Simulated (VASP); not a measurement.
# FeB4 (Pnnm) in VASP: further runs, part 2 of 2

VASP 6.6.1.

**4. Relaxation of cell and atoms, LDA**

This run uses another cell than the first one, of 7.28 Å³/atom.

The input, INCAR:

```
PREC = Accurate ; ENCUT = 600
EDIFF = 1E-7 ; ISMEAR = 0
SIGMA = 0.1 ; LREAL = F
LASPH = T ; NELM = 80
ALGO = Normal ; ISIF = 3
LWAVE = F ; LCHARG = F
GGA = CA ; IBRION = 2
NSW = 100 ; EDIFFG = -0.05
```

The input, KPOINTS:

```
regular mesh
0
Gamma
  4 4 6
```

The input, POSCAR:

```
FeB4
1.0
    4.5786000000      0.0000000000      0.0000000000
    0.0000000000      5.2981000000      0.0000000000
    0.0000000000      0.0000000000      2.9991000000
Fe B
2 8
Direct
    0.0000000000      0.0000000000      0.0000000000
    0.5000000000      0.5000000000      0.5000000000
    0.2487000000      0.3123000000      0.0000000000
    0.7513000000      0.6877000000      0.0000000000
    0.7487000000      0.1877000000      0.5000000000
    0.2513000000      0.8123000000      0.5000000000
    0.3411000000      0.1263000000      0.5000000000
    0.6589000000      0.8737000000      0.5000000000
    0.8411000000      0.3737000000      0.0000000000
    0.1589000000      0.6263000000      0.0000000000
```

Potentials or basis: VASP PAW LDA potentials, release 64 (Fe, B).

On the command line:

```bash
$ cat potpaw_LDA.64/Fe/POTCAR potpaw_LDA.64/B/POTCAR > POTCAR
$ mpirun -np 1 vasp_std > vasp.out
```

OUTCAR:

```text
PREC = Accurate
   ENCUT = 600
   EDIFF = 1E-7
   ISMEAR = 0
   LREAL = F
   LASPH = T
   NELM = 80
   ISIF = 3
   GGA = CA
   IBRION = 2
   NSW = 100
   EDIFFG = -0.05

 ion  position               nearest neighbor table
   1  0.000  0.000  0.000-   3 2.01   4 2.01   9 2.11  10 2.11   5 2.14   6 2.14   5 2.14   6 2.14
                             7 2.27   8 2.27   7 2.27   8 2.27
   2  0.500  0.500  0.500-   5 2.01   6 2.01   7 2.11   8 2.11   3 2.14   4 2.14   3 2.14   4 2.14
                             9 2.27  10 2.27   9 2.27  10 2.27
   3  0.249  0.312  0.000-  10 1.71   7 1.84   7 1.84   9 1.89   1 2.01   2 2.14   2 2.14
   4  0.751  0.688  0.000-   9 1.71   8 1.84   8 1.84  10 1.89   1 2.01   2 2.14   2 2.14
   5  0.749  0.188  0.500-   8 1.71   9 1.84   9 1.84   7 1.89   2 2.01   1 2.14   1 2.14
   6  0.251  0.812  0.500-   7 1.71  10 1.84  10 1.84   8 1.89   2 2.01   1 2.14   1 2.14
   7  0.341  0.126  0.500-   6 1.71   3 1.84   3 1.84   5 1.89   8 1.98   2 2.11   1 2.27   1 2.27

   8  0.659  0.874  0.500-   5 1.71   4 1.84   4 1.84   6 1.89   7 1.98   2 2.11   1 2.27   1 2.27

   9  0.841  0.374  0.000-   4 1.71   5 1.84   5 1.84   3 1.89  10 1.98   1 2.11   2 2.27   2 2.27

  10  0.159  0.626  0.000-   3 1.71   6 1.84   6 1.84   4 1.89   9 1.98   1 2.11   2 2.27   2 2.27

  LATTYP: Found a simple orthorhombic cell.
 ALAT       =     2.9991000000
 B/A-ratio  =     1.5266579974
 C/A-ratio  =     1.7665633023

  Lattice vectors:

 A1 = (   0.0000000000,   0.0000000000,   2.9991000000)
 A2 = (   4.5786000000,   0.0000000000,   0.0000000000)
 A3 = (   0.0000000000,   5.2981000000,   0.0000000000)

Analysis of symmetry for initial positions (statically):
=====================================================================
 Subroutine PRICEL returns:
 Original cell was already a primitive cell.

 Routine SETGRP: Setting up the symmetry group for a
 simple orthorhombic supercell.

 Subroutine GETGRP returns: Found  8 space group operations
 (whereof  4 operations were pure point group operations)
 out of a pool of  8 trial point group operations.

The static configuration has the point symmetry C_2h.
[... 161 lines left out ...]
   LRPA    =     F    only Hartree local field effects (RPA)
 conjugate gradient relaxation of ions
 non-spin polarized calculation
 Gauss-broadening in eV      SIGMA  =   0.10
  energy-cutoff  :      600.00
  volume of cell :       72.75
 maximum number of plane-waves:      2446
 NGX is ok and might be reduce to    40
   NGX = 19   NGY = 21   NGZ = 11

--------------------------------------- Ionic step        1  -------------------------------------------

 number of electron      39.9999999 magnetization

 Free energy of the ion-electron system (eV)
  ---------------------------------------------------
  ext. energy  EPLUGINS =         0.00000000
  ---------------------------------------------------
  free energy    TOTEN  =       -80.58331175 eV

  energy without entropy =      -80.56180438  energy(sigma->0) =      -80.57255806

------------------------ aborting loop because EDIFF is reached ----------------------------------------

  FORCE on cell =-STRESS in cart. coord.  units (eV):
  Direction    XX          YY          ZZ          XY          YZ          ZX
  --------------------------------------------------------------------------------------
  -------------------------------------------------------------------------------------
  Total       -7.5778902     -7.6472385     -5.4832831      0.0000000      0.0000000      0.0000000
  in kB     -166.8841497   -168.4113732   -120.7556481      0.0000000      0.0000000      0.0000000
  external PRESSURE =    -152.0170570 kB  Pullay stress =       0.0000000 kB
[... 295 lines left out ...]
--------------------------------------- Ionic step        8  -------------------------------------------

 number of electron      40.0000019 magnetization

 Free energy of the ion-electron system (eV)
  ---------------------------------------------------
  ext. energy  EPLUGINS =         0.00000000
  ---------------------------------------------------
  free energy    TOTEN  =       -80.79011089 eV

  energy without entropy =      -80.77179784  energy(sigma->0) =      -80.78095437

 E-fermi :   8.6767     XC(G=0): -13.0485

 val. band max:        8.6757079780   @ k =   0.2500   0.0000   0.3333
 cond. band min:       8.6872435832   @ k =   0.0000   0.2500   0.0000
 fundamental gap:      0.0115356052
 Fermi energy:         8.6767180332

 k-point     1 :       0.0000    0.0000    0.0000
  band No.  band energies     occupation
      1      -7.2481      2.00000
      2      -3.5378      2.00000
      3      -3.0067      2.00000
      4      -1.0919      2.00000
      5      -0.7122      2.00000
      6       0.4785      2.00000
[... 685 lines left out ...]
     25      11.8760      0.00000
     26      11.8760      0.00000

 [... further k-points ...]

------------------------ aborting loop because EDIFF is reached ----------------------------------------

  FORCE on cell =-STRESS in cart. coord.  units (eV):
  Direction    XX          YY          ZZ          XY          YZ          ZX
  --------------------------------------------------------------------------------------
  -------------------------------------------------------------------------------------
  Total        0.0133216     -0.0106818     -0.0503639      0.0000000      0.0000000      0.0000000
  in kB        0.3102804     -0.2487952     -1.1730525      0.0000000      0.0000000      0.0000000
  external PRESSURE =      -0.3705224 kB  Pullay stress =       0.0000000 kB
[... 25 lines left out ...]
  FREE ENERGIE OF THE ION-ELECTRON SYSTEM (eV)
  ---------------------------------------------------
  free  energy   TOTEN  =       -80.7901108867 eV

  energy  without entropy=      -80.7717978441  energy(sigma->0) =      -80.78095437

 reached required accuracy - stopping structural energy minimisation
```

OSZICAR:

```text
N       E                     dE             d eps       ncg     rms          rms(c)
DAV:   1     0.300492540071E+03    0.30049E+03   -0.19408E+04  1872   0.184E+03
DAV:   2    -0.481602961089E+02   -0.34865E+03   -0.33776E+03  1872   0.403E+02
DAV:   3    -0.919040483400E+02   -0.43744E+02   -0.41993E+02  2788   0.138E+02
[... 76 lines left out ...]
DAV:   3    -0.807901621857E+02    0.41667E-03   -0.19184E-03  2806   0.792E-01    0.572E-02
DAV:   4    -0.807901113620E+02    0.50824E-04   -0.17121E-04  2846   0.141E-01    0.785E-03
DAV:   5    -0.807901111044E+02    0.25756E-06   -0.10333E-05  2204   0.327E-02    0.426E-03
DAV:   6    -0.807901108917E+02    0.21271E-06   -0.68783E-07  2164   0.111E-02    0.144E-03
DAV:   7    -0.807901108867E+02    0.50568E-08   -0.32719E-08   980   0.217E-03
   8 F= -.80790111E+02 E0= -.80780954E+02  d E =-.112986E-02
```

CONTCAR:

```text
FeB4
   1.00000000000000
     4.4341300813898830   -0.0000000000000000    0.0000000000000000
     0.0000000000000000    5.2298446470404381    0.0000000000000000
     0.0000000000000000    0.0000000000000000    2.9663029828489660
  Fe              B
     2     8
Direct
     0.0000000000000000    1.0000000000000000    1.0000000000000000
     0.5000000000000000    0.5000000000000000    0.5000000000000000
     0.2504369123200261    0.3123885522223754    0.0000000000000000
     0.7495630876799738    0.6876114477776245    0.0000000000000000
     0.7504369123200262    0.1876114477776245    0.5000000000000000
     0.2495630876799738    0.8123885522223755    0.5000000000000000
     0.3390575913430198    0.1257824651020966    0.5000000000000000
     0.6609424086569803    0.8742175348979035    0.5000000000000000
     0.8390575913430197    0.3742175348979034    1.0000000000000000
     0.1609424086569802    0.6257824651020965    0.0000000000000000

  0.00000000E+00  0.00000000E+00  0.00000000E+00
  0.00000000E+00  0.00000000E+00  0.00000000E+00
  0.00000000E+00  0.00000000E+00  0.00000000E+00
  0.00000000E+00  0.00000000E+00  0.00000000E+00
  0.00000000E+00  0.00000000E+00  0.00000000E+00
  0.00000000E+00  0.00000000E+00  0.00000000E+00
  0.00000000E+00  0.00000000E+00  0.00000000E+00
  0.00000000E+00  0.00000000E+00  0.00000000E+00
  0.00000000E+00  0.00000000E+00  0.00000000E+00
  0.00000000E+00  0.00000000E+00  0.00000000E+00
```

Run time: 3.1 min. Hardware: 1 thread of Intel Xeon 6975P-C (Granite Rapids), shared host; peak memory 0.21 GiB.

Results:

| Property | Result |
| --- | --- |
| Free energy | -80.7901 eV |
| Relaxed volume | 6.88 Å³/atom |
| Relaxed cell | a = 4.434 Å, b = 5.230 Å, c = 2.966 Å, α = 90.00°, β = 90.00°, γ = 90.00° |
| Space group after relaxing (to 0.1 Å) | Pnnm (No. 58) |
| Energy gained by relaxing | 20.7 meV/atom |
| Ionic steps | 8 |
| Pressure after relaxing | 0.0 GPa |
| Largest force after relaxing | 0.024 eV/Å |
| Band gap on the k mesh | zero (bands 20 and 21 overlap by 0.84 eV) |

Forces in eV/Å, atoms in the order of the input:
```
Fe   0.000  0.000  0.000
Fe   0.000  0.000  0.000
B   -0.010 -0.017  0.000
B    0.010  0.017  0.000
B   -0.010  0.017  0.000
B    0.010 -0.017  0.000
B   -0.024 -0.001  0.000
B    0.024  0.001  0.000
B   -0.024  0.001  0.000
B    0.024 -0.001  0.000
```

Stress tensor (GPa, compression positive):
```
 0.03  0.00  0.00
 0.00 -0.02  0.00
 0.00  0.00 -0.12
```

Step by step:
```
step  energy change (eV)  largest force (eV/Å)  pressure (GPa)  volume (Å³)
   1              0.0000                0.0596          -15.20        72.75
   2             -0.0086                0.2685           17.49        65.72
   3             -0.1881                0.1181           -0.17        69.08
   4             -0.2023                0.1413            0.09        68.77
   5             -0.2023                0.1331            0.07        68.79
   6             -0.2056                0.0592            0.11        68.76
   7             -0.2057                0.0810            0.12        68.75
   8             -0.2068                0.0240           -0.04        68.79
```

Final structure:
```xyz
10
Lattice="4.4341 0.0000 0.0000 0.0000 5.2298 0.0000 0.0000 0.0000 2.9663" Properties=species:S:1:pos:R:3 pbc="T T T"
Fe    0.0000    5.2298    2.9663
Fe    2.2171    2.6149    1.4832
B     1.1105    1.6337    0.0000
B     3.3237    3.5961    0.0000
B     3.3275    0.9812    1.4832
B     1.1066    4.2487    1.4832
B     1.5034    0.6578    1.4832
B     2.9307    4.5720    1.4832
B     3.7205    1.9571    2.9663
B     0.7136    3.2727    0.0000
```

Caveat: the run has no spin polarisation; the relaxation stopped at a loose force limit of 0.05 eV/Å, so its end isn't a converged minimum.

**5. Single point, LDA**

The input, INCAR:

```
  ALGO = Normal
  EDIFF = 1E-6
  ENCUT = 520
  GGA = CA
  ISIF = 2
  ISMEAR = 0
  LASPH = True
  LCHARG = False
  LREAL = False
  LWAVE = False
  NBANDS = 31
  NELM = 60
  PREC = Accurate
  SIGMA = 0.1
```

The input, KPOINTS:

```
k-points
0
Gamma
  8 8 12
```

The input, POSCAR:

```
FeB4
1.0
    4.4308716790      0.0000000000      0.0000000000
    0.0000000000      5.2210312399      0.0000000000
    0.0000000000      0.0000000000      2.9652170551
Fe B
2 8
Direct
    0.0000000000      0.0000000000      0.0000000000
    0.5000000000      0.5000000000      0.5000000000
    0.2502568012      0.3125978090      0.0000000000
    0.7497431988      0.6874021910      0.0000000000
    0.7502568012      0.1874021910      0.5000000000
    0.2497431988      0.8125978090      0.5000000000
    0.3384512850      0.1264317943      0.5000000000
    0.6615487150      0.8735682057      0.5000000000
    0.8384512850      0.3735682057      0.0000000000
    0.1615487150      0.6264317943      0.0000000000
```

On the command line:

```bash
$ cat potpaw_LDA.64/Fe/POTCAR potpaw_LDA.64/B/POTCAR > POTCAR
$ mpirun -np 1 vasp_std > vasp.out
```

It took 2.7 min on 1 thread of Intel Xeon 6975P-C (Granite Rapids), shared host; peak memory 0.38 GiB.

Results (log left out):

- Free energy: -80.7656 eV
- Pressure: 1.1 GPa
- Largest force: 0.022 eV/Å
- Band gap on the k mesh: zero (bands 20 and 21 overlap by 0.84 eV)

Forces in eV/Å, atoms in the order of the input:
```
Fe   0.000  0.000  0.000
Fe   0.000  0.000  0.000
B    0.009  0.012  0.000
B   -0.009 -0.012  0.000
B    0.009 -0.012  0.000
B   -0.009  0.012  0.000
B    0.012 -0.019  0.000
B   -0.012  0.019  0.000
B    0.012  0.019  0.000
B   -0.012 -0.019  0.000
```

Stress tensor (GPa, compression positive):
```
0.97 0.00 0.00
0.00 1.31 0.00
0.00 0.00 0.94
```

Levels at points of the mesh, in eV from the Fermi level:
```csv
k point,band 16,band 17,band 18,band 19,band 20,band 21,band 22,band 23,band 24,band 25
"(0.00, 0.00, 0.00)",-2.55,-2.11,-2.05,-1.20,0.12,0.97,1.38,2.33,2.83,3.22
"(0.50, 0.00, 0.00)",-3.45,-1.89,-1.89,-0.23,-0.23,0.40,0.40,1.93,1.93,3.69
"(0.00, 0.50, 0.00)",-3.32,-1.80,-1.80,-0.62,-0.62,0.28,0.28,2.22,2.22,3.50
"(0.50, 0.50, 0.00)",-2.70,-2.20,-2.20,-1.67,-1.67,0.45,0.45,1.68,1.68,3.94
"(0.00, 0.00, 0.50)",-3.75,-2.28,-2.28,-0.75,-0.75,0.24,0.24,0.71,0.71,2.48
"(0.50, 0.00, 0.50)",-3.35,-2.11,-2.11,-0.72,-0.72,0.80,0.80,0.98,0.98,3.38
"(0.00, 0.50, 0.50)",-4.74,-3.15,-3.15,-0.76,-0.76,0.37,0.37,1.41,1.41,3.55
"(0.50, 0.50, 0.50)",-3.66,-2.54,-2.54,-0.78,-0.78,-0.44,-0.44,2.83,2.83,3.27
```

Caveat: the run has no spin polarisation.

**6. Single point, LDA**

The input, INCAR:

```
ALGO = Normal ; EDIFF = 1E-6
ENCUT = 520 ; ISIF = 2
ISMEAR = 0 ; LASPH = T
LCHARG = T ; LELF = T
LREAL = F ; LVHAR = T
LWAVE = F ; NBANDS = 31
NELM = 100 ; PREC = Accurate
SIGMA = 0.1
```

KPOINTS is that of step 5.

POSCAR is that of step 5.

Potentials or basis: VASP PAW LDA potentials, release 64 (Fe, B).

On the command line:

```bash
$ cat potpaw_LDA.64/Fe/POTCAR potpaw_LDA.64/B/POTCAR > POTCAR
$ mpirun -np 1 vasp_std > vasp.out
```

Wall time 3 min (1 thread of Intel Xeon 6975P-C (Granite Rapids), shared host); peak memory 0.37 GiB.

Results (log left out):

```
Free energy            : -80.7656 eV
Pressure               : 1.1 GPa
Largest force          : 0.022 eV/Å
Band gap on the k mesh : zero (bands 20 and 21 overlap by 0.84 eV)
```

Forces in eV/Å, atoms in the order of the input:
```
Fe   0.000  0.000  0.000
Fe   0.000  0.000  0.000
B    0.009  0.012  0.000
B   -0.009 -0.012  0.000
B    0.009 -0.012  0.000
B   -0.009  0.012  0.000
B    0.012 -0.019  0.000
B   -0.012  0.019  0.000
B    0.012  0.019  0.000
B   -0.012 -0.019  0.000
```

Stress tensor (GPa, compression positive):
```
0.97 0.00 0.00
0.00 1.31 0.00
0.00 0.00 0.94
```

Levels at points of the mesh, in eV from the Fermi level:
```
           k point  band 17  band 18  band 19  band 20  band 21  band 22  band 23  band 24
(0.00, 0.00, 0.00)    -2.11    -2.05    -1.20     0.12     0.97     1.38     2.33     2.83
(0.50, 0.00, 0.00)    -1.89    -1.89    -0.23    -0.23     0.40     0.40     1.93     1.93
(0.00, 0.50, 0.00)    -1.80    -1.80    -0.62    -0.62     0.28     0.28     2.22     2.22
(0.50, 0.50, 0.00)    -2.20    -2.20    -1.67    -1.67     0.45     0.45     1.68     1.68
(0.00, 0.00, 0.50)    -2.28    -2.28    -0.75    -0.75     0.24     0.24     0.71     0.71
(0.50, 0.00, 0.50)    -2.11    -2.11    -0.72    -0.72     0.80     0.80     0.98     0.98
(0.00, 0.50, 0.50)    -3.15    -3.15    -0.76    -0.76     0.37     0.37     1.41     1.41
(0.50, 0.50, 0.50)    -2.54    -2.54    -0.78    -0.78    -0.44    -0.44     2.83     2.83
```

Caveat: the run has no spin polarisation. Spin polarisation is off, so any magnetic state and its effect on volume and gap are missing.

**7. Overview**

| task | cell | k mesh | cutoff (eV) | gap on the mesh (eV) | pressure (GPa) | largest force (eV/Å) |
| --- | --- | --- | --- | --- | --- | --- |
| single point | a = 4.429, b = 5.228, c = 2.963 Å, 10 atoms, atomic positions A | 4 × 4 × 6 | 520 | none | 1.0 | 0.06 |
| single point | a = 4.579, b = 5.298, c = 2.999 Å, 10 atoms, atomic positions B | 4 × 4 × 6 | 520 | none | -15.1 | 0.06 |
| relaxation of cell and atoms | relaxed from a = 4.579, b = 5.298, c = 2.999 Å, 10 atoms, atomic positions B | 4 × 4 × 6 | 600 | none | 0.0 | 0.02 |
| single point | a = 4.431, b = 5.221, c = 2.965 Å, 10 atoms, atomic positions C | 8 × 8 × 12 | 520 | none | 1.1 | 0.02 |

Alike in all rows: level LDA; potentials or basis VASP PAW LDA potentials, release 64 (Fe, B); no spin polarisation; smearing gaussian 0.1 eV.

Caveats: the run has no spin polarisation; the cell stands under tension (at least some runs); the relaxation stopped at a loose force limit of 0.05 eV/Å, so its end isn't a converged minimum (at least some runs).

Absolute energies hang on the potentials; compare differences alone.

The gap in the log of VASP goes by the Fermi energy; the results here count the filled bands.